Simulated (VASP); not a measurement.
Set up this calculation in VASP 6.6.1, as the native input.

* Task: single point
* Functional: LDA
* Potentials or basis: VASP PAW LDA potentials, release 64 (Ni)
* Cutoff: 520 eV
* k mesh: 22 × 22 × 22
* Occupations: gaussian, width 0.05 eV
* Spin: no spin polarisation
* Dipole correction: no
* Further INCAR settings: ALGO = Normal; EDIFF = 1e-07; NBANDS = 11

The structure of Ni lies in POSCAR:

```
Ni
1.0
    0.0000000000      1.7123229041      1.7123229041
    1.7123229041      0.0000000000      1.7123229041
    1.7123229041      1.7123229041      0.0000000000
Ni
1
Direct
    0.0000000000      0.0000000000      0.0000000000
```

One way to write it, as run:

INCAR

```
PREC = Accurate
ENCUT = 520
EDIFF = 1E-7
ISMEAR = 0
SIGMA = 0.05
LREAL = F
LASPH = T
NELM = 80
ALGO = Normal
ISIF = 2
LWAVE = F
LCHARG = T
LELF = T
LVHAR = T
NBANDS = 11
```

KPOINTS

```
regular mesh
0
Gamma
  22 22 22
```

Potentials or basis: VASP PAW LDA potentials, release 64 (Ni).

Run with:

```sh
$ cat potpaw_LDA.64/Ni/POTCAR > POTCAR
$ mpirun -np 1 vasp_std > vasp.out
```

Results of the run:

```json
{"Pressure": "-1.6 GPa", "Band gap on the k mesh": "zero (band 5 reaches 10.26 eV, above the bottom of band 6 at 9.19 eV)"}
```

Caveat: the run has no spin polarisation.

Wall time 25 s on 1 thread of Intel(R) Xeon(R) Platinum 8259CL CPU @ 2.50GHz (Skylake/Cascade Lake), on a shared host, peak memory 0.14 GiB.
